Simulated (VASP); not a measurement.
A run of VASP 6.6.1 is set up as follows.

File INCAR:

```
SYSTEM = Ru
ALGO     = Normal         ! electronic algorithm
EDIFF    = 1E-7           ! SCF threshold, eV
EDIFFG   = -0.01          ! ionic threshold
ENCUT    = 500            ! plane-wave cutoff, eV
GGA      = PE             ! functional
GGA_COMPAT= .False.      
IBRION   = 2              ! ionic algorithm
ISIF     = 4              ! what is computed and relaxed
ISMEAR   = 0              ! smearing method
LASPH    = .True.         ! aspherical terms in the spheres
LCHARG   = .False.        ! write CHGCAR
LREAL    = .False.        ! projectors in reciprocal space
LWAVE    = .False.        ! write WAVECAR
NELM     = 120            ! most SCF steps
NELMIN   = 4            
NSW      = 50             ! ionic steps
PREC     = Accurate       ! precision mode
SIGMA    = 0.1            ! smearing width, eV
```

File KPOINTS:

```
k-points
0
Gamma
  24 24 14
  0 0 0
```

Contents of POSCAR:

```
Ru
1.0
    2.6350753092      0.0000000000      0.0000000000
   -1.3175376546      2.2820421586      0.0000000000
    0.0000000000      0.0000000000      4.1668698219
Ru
2
Direct
    0.3333333333      0.6666666667      0.2500000000
    0.6666666667      0.3333333333      0.7500000000
```

Potentials or basis: VASP PAW PBE potentials, release 64 (Ru_pv).

Launch:

```console
$ cat potpaw_PBE.64/Ru_pv/POTCAR > POTCAR
$ mpirun -np 1 vasp_std > vasp.out
```

Task: Predict the band gap on the k mesh.

Result: Zero (bands 14 and 15 overlap by 3.62 eV).

Final structure:
```xyz
2
Lattice="2.6338 0.0000 0.0000 -1.3169 2.2810 0.0000 0.0000 0.0000 4.1708" Properties=species:S:1:pos:R:3 pbc="T T T"
Ru    0.0000    1.5206    1.0427
Ru    1.3169    0.7603    3.1281
```

The PBE cell relaxation behind this (2 atoms in its input) took 7 min of wall time on one MPI rank of virtual AMD Turin. The host was shared with other jobs, which can slow a run.
